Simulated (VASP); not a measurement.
# Al16HO24 (a cell with a defect): single point with PBE

The system is Al16HO24 (a cell with a defect).

```xyz
41
Lattice="2.4039 1.3879 4.3742 -4.8079 2.7758 8.7484 0.0000 -5.5517 8.7484" Properties=species:S:1:pos:R:3 pbc="T T T"
Al   -0.0518    0.1349    8.4522
Al   -0.0082   -0.0027   11.2107
Al    0.0232    0.0375    1.9470
Al   -0.0209    0.0203    4.6183
Al    0.0271   -2.7163   12.8946
Al    0.0161   -2.8329   15.6689
Al    0.0063   -2.7670    6.3469
Al    0.0181   -2.7360    9.0230
Al   -2.4631    1.3683   12.8811
Al   -2.4121    1.4057   15.5612
Al   -2.4532    1.3374    6.1968
Al   -2.4864    1.3477    8.9297
Al   -2.4232   -1.3987   17.2324
Al   -2.4468   -1.3500   19.9420
Al   -2.4086   -1.4059   10.6827
Al   -2.4086   -1.4085   13.3762
O     0.9443   -1.4124    5.4729
O     1.6644    0.1647    7.6717
O    -1.6222   -0.2498    5.5832
O     0.7373    1.4344    5.5404
O    -0.7447   -1.4341    7.7019
O    -1.2331    1.2819    7.5408
O     0.9949   -4.1955    9.7975
O     1.7041   -2.5867   12.0713
O    -1.6641   -2.9087    9.8360
O     0.7747   -1.3604    9.9186
O    -0.4578   -4.0520   11.8267
O    -0.9749   -1.3374   12.0469
O    -1.4771   -0.0319    9.8245
O    -0.8828    1.4770   12.0220
O    -4.0829    1.2429    9.8629
O    -1.6754    2.7998    9.7788
O    -3.2056   -0.0772   12.0416
O    -3.3418    2.7985   12.0459
O    -1.4518   -2.8191   14.1826
O    -0.7687   -1.2350   16.3920
O    -4.0549   -1.5331   14.2287
O    -1.6575    0.0484   14.2306
O    -3.2390   -2.8218   16.3870
O    -3.3413    0.0579   16.4128
H     0.3785    2.0631    8.3171
```

```yaml
Program: VASP 6.6.1
Task: single point
Functional: PBE
Potentials_or_basis: VASP PAW PBE potentials, release 64 (Al, O, H)
Cutoff: 520 eV
k_mesh: 1 × 1 × 1
Occupations: fermi-dirac, width 0.01 eV
Spin: no spin polarisation
```

```
Largest force : 0.563 eV/Å
```

Forces in eV/Å, atoms in the order of the input:
```
Al  -0.017 -0.022  0.030
Al   0.014 -0.010  0.048
Al   0.016  0.024 -0.030
Al  -0.010 -0.001  0.012
Al  -0.003 -0.001 -0.014
Al   0.021 -0.005  0.012
Al   0.004 -0.016  0.001
Al  -0.003 -0.013  0.011
Al  -0.003 -0.006 -0.001
Al  -0.023  0.027  0.007
Al   0.043 -0.040 -0.087
Al   0.008  0.007 -0.046
Al   0.010 -0.002 -0.030
Al   0.023 -0.027 -0.007
Al  -0.015  0.007 -0.025
Al   0.001 -0.001 -0.004
O   -0.020  0.002 -0.008
O   -0.099  0.076 -0.037
O    0.028 -0.090  0.036
O   -0.034 -0.010  0.057
O    0.002 -0.046  0.033
O    0.072 -0.102 -0.073
O    0.022 -0.021 -0.036
O    0.014 -0.031  0.012
O   -0.014 -0.009 -0.010
O    0.007 -0.025  0.004
O    0.074 -0.009 -0.101
O   -0.010 -0.007 -0.010
O   -0.010 -0.003 -0.011
O    0.007 -0.011 -0.006
O    0.001  0.006 -0.003
O    0.006 -0.023 -0.025
O   -0.031  0.015 -0.008
O    0.006 -0.008  0.006
O   -0.002 -0.002 -0.027
O   -0.015  0.025 -0.027
O    0.007 -0.006  0.006
O   -0.009  0.007 -0.024
O    0.038 -0.034 -0.013
O    0.013  0.003 -0.011
H   -0.117  0.380  0.399
```

Levels at points of the mesh, in eV from the Fermi level:
```tsv
k point	band 95	band 96	band 97	band 98	band 99	band 100
(0.00, 0.00, 0.00)	-3.02	-2.85	-0.31	3.01	5.24	5.53
```

Run time: 2.5 min on 1 thread of Intel Xeon 8481C, on a shared host, peak memory 0.51 GiB.

Caveat: the k points lie up to 1.22 Å⁻¹ apart, too coarse for converged energies, forces and pressures; the cell carries a net charge on a neutralising background, which shifts energy and pressure; the cell is charged against a uniform background, so pressure and absolute levels hang on convention.
